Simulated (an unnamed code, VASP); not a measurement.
This is a calculation of CuSn3 for VASP 6.6.1.

Contents of INCAR:

```
PREC = Accurate
ENCUT = 520
EDIFF = 1E-6
ISMEAR = -1
SIGMA = 0.05
LREAL = F
LASPH = T
NELM = 100
ALGO = Fast
ISIF = 2
LWAVE = F
LCHARG = F
GGA = CA
NBANDS = 34
```

The input KPOINTS:

```
Automatic mesh
0
Gamma
  8 8 8
```

File POSCAR:

```
CuSn3
1.0
   -2.2399030000      2.2399030000      4.8707040000
    2.2399030000     -2.2399030000      4.8707040000
    2.2399030000      2.2399030000     -4.8707040000
Sn Cu
3 1
Direct
    0.5000000000      0.5000000000      0.0000000000
    0.2500000000      0.7500000000      0.5000000000
    0.7500000000      0.2500000000      0.5000000000
    0.0000000000      0.0000000000      0.0000000000
```

Potentials or basis: VASP PAW LDA potentials, release 64 (Sn_d, Cu).

The run is started by

```bash
$ cat potpaw_LDA.64/Sn_d/POTCAR potpaw_LDA.64/Cu/POTCAR > POTCAR
$ mpirun -np 1 vasp_std > vasp.out
```

Problem. Set up the same calculation for the unnamed code. Potentials there: all-electron LAPW, scalar-relativistic.

Solution. As run (the cutoff follows the program's own potentials):

Contents of input.yaml:

```yaml
crystal:
  lattice:
    - [-2.239903, 2.239903, 4.870704]
    - [2.239903, -2.239903, 4.870704]
    - [2.239903, 2.239903, -4.870704]
  atoms:
    - { symbol: Sn, position: [0.5, 0.5, 0.0] }
    - { symbol: Sn, position: [0.25, 0.75, 0.5] }
    - { symbol: Sn, position: [0.75, 0.25, 0.5] }
    - { symbol: Cu, position: [0.0, 0.0, 0.0] }
kpoints:
  mp_grid: { grid: [8, 8, 8] }
scf:
  occupations: { method: fermi_dirac, width: 0.05 }
hamiltonian:
  xc: lda
  pseudopotentials: { kind: all_electron, lapw: { basis_error: 0.002 } }
output:
  forces: true
  stress: true
  eigenvalues: true
```

Potentials or basis: all-electron LAPW, scalar-relativistic.

Run with:

```bash
$ dft run input.yaml --threads 2 --pin off --max-ram 8192MiB --backend cpu --events-out ev --progress --plain --runs-dir out
```

Both were run:

|  | VASP | unnamed code | unnamed code less VASP |
| --- | --- | --- | --- |
| gap on the k mesh at the Fermi level (eV) | none | none | - |
| pressure (GPa) | -5.6 | -5.7 | -0.05 |
| traceless stress, the component that is largest in VASP (GPa) | -0.13 | -0.15 | -0.019 |

LDA's correlation is that of Perdew and Zunger in VASP and of Perdew and Wang (1992) in the unnamed code. A gap of «none» marks a metal or a gap that the smearing closes. The unnamed code ran all-electron here, and VASP with PAW potentials.

How long it took:

|  | VASP | unnamed code |
| --- | --- | --- |
| wall time | not given | 26 s |
| run on | 1 core | 2 threads |
| processor | Intel Xeon Platinum 8559C (Emerald Rapids) | Arm Neoverse V2 |
| launch command | `mpirun -np 1 vasp_std > vasp.out` | `dft run input.yaml --threads 2 --pin off --max-ram 8192MiB --backend cpu --events-out ev --progress --plain --runs-dir out` |

Each time is that of a single run on a shared host, so it is rough. A time includes anything else that the run computed. The unnamed code was a development build. These times show the scale of the cost.
